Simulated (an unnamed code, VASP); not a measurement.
# One calculation of WS2, two programs

```xyz
6
Lattice="3.1835 0.0000 0.0000 -1.5918 2.7570 0.0000 0.0000 0.0000 38.0695" Properties=species:S:1:pos:R:3 pbc="T T T"
S     1.5918    0.9190    9.0000
S     1.5918    0.9190   12.1189
S     1.5918    0.9190   25.9506
S     1.5918    0.9190   29.0695
W     0.0000    1.8380   10.5595
W     0.0000    1.8380   27.5100
```

Alike in both runs: task relaxation of the atoms; functional PBE; dispersion D3(BJ); k mesh 9 × 9 × 1; occupations gaussian, width 0.05 eV; no spin polarisation.

|  | VASP | unnamed code |
| --- | --- | --- |
| version | VASP 6.6.1 | unnamed code |
| potentials or method | VASP PAW PBE potentials, release 64 (S, W_sv), cutoff 450 eV | scalar-relativistic, plane waves, PAW |
| valence electrons in the cell | 52 | 52 |

```csv
,VASP,unnamed code,unnamed code less VASP
"gap on the k mesh at the Fermi level, each at its own relaxed structure (eV)",1.82,1.81,-0.003
```

Spin-orbit coupling is off throughout.

Cost of the runs:

- unnamed code: 25 s of wall time on 1 thread of an Intel Xeon Platinum 8375C (Ice Lake), started by `dft run input.yaml --threads 1 --pin off --max-ram 2211MiB --backend cpu --events-out ev --progress --plain --runs-dir out`.

Each time is that of a single run on a shared host, so it is rough. The unnamed code's time covers its whole relaxation, of 3 steps. The unnamed code was a development build.
